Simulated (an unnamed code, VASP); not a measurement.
**One calculation of KBr, two programs**

INCAR

```
PREC = Accurate ; ENCUT = 520
EDIFF = 1E-6 ; ISMEAR = 0
SIGMA = 0.05 ; LREAL = False
LASPH = True ; NELM = 80
ALGO = Normal ; ISIF = 2
LWAVE = False ; LCHARG = True
LELF = True ; LVHAR = True
NBANDS = 24
```

File KPOINTS:

```
regular mesh
0
Gamma
  6 6 4
```

The input POSCAR:

```
KBr
1.0
    3.7660509792      0.0000000000      0.0000000000
    0.0000000000      3.7660509792      0.0000000000
    0.0000000000      0.0000000000      7.5321019583
K Br
2 2
Direct
    0.0000000000      0.0000000000      0.0000000000
    0.0000000000      0.0000000000      0.5000000000
    0.5000000000      0.5000000000      0.2500000000
    0.5000000000      0.5000000000      0.7500000000
```

Input for the unnamed code:

```yaml
crystal:
  lattice:
    - [3.7660509792, 0.0, 0.0]
    - [0.0, 3.7660509792, 0.0]
    - [0.0, 0.0, 7.5321019583]
  atoms:
    - { symbol: K, position: [0.0, 0.0, 0.0] }
    - { symbol: K, position: [0.0, 0.0, 0.5] }
    - { symbol: Br, position: [0.5, 0.5, 0.25] }
    - { symbol: Br, position: [0.5, 0.5, 0.75] }
basis:
  ecutwfc: 420
kpoints:
  mp_grid: { grid: [6, 6, 4] }
hamiltonian:
  xc: lda
scf:
  occupations: { method: gaussian, width: 0.05 }
output:
  forces: true
  stress: true
  eigenvalues: true
```

Change from the starting cell: mode 4 frozen in at +0.000 Å, equal normal strain along x, y and z -0.0167.

Alike in both runs: task single point; functional LDA; k mesh 6 × 6 × 4; occupations gaussian, width 0.05 eV; no spin polarisation.

|  | VASP | unnamed code |
| --- | --- | --- |
| version | VASP 6.6.1 | unnamed code |
| potentials or method | VASP PAW LDA potentials, release 64 (K_sv, Br) | scalar-relativistic, plane waves, PAW |
| plane-wave cutoff (eV) | 520 | 420 |
| valence electrons in the cell | 32 | 32 |

|  | VASP | unnamed code | unnamed code less VASP |
| --- | --- | --- | --- |
| gap on the k mesh at the Fermi level (eV) | 4.25 | 4.24 | -0.011 |
| least direct gap on the mesh (eV) | 4.59 | 4.57 | -0.013 |
| pressure (GPa) | 1.5 | 1.3 | -0.14 |

LDA's correlation is that of Perdew and Zunger in VASP and of Perdew and Wang (1992) in the unnamed code.

Cost of the runs:

|  | unnamed code | VASP |
| --- | --- | --- |
| wall time | 3.5 s | not given |
| run on | 1 thread | 1 core |
| processor | Arm Neoverse V1 | Intel Xeon Platinum 8259CL (Skylake/Cascade Lake) |
| launch command | `dft run input.yaml --threads 1 --pin off --max-ram 2048MiB --backend cpu --events-out ev --progress --plain --runs-dir out` | `mpirun -np 1 vasp_std > vasp.out` |

Each run was timed once on a host shared with other jobs, which can slow it. A time includes anything else that the run computed. The unnamed code was a development build.
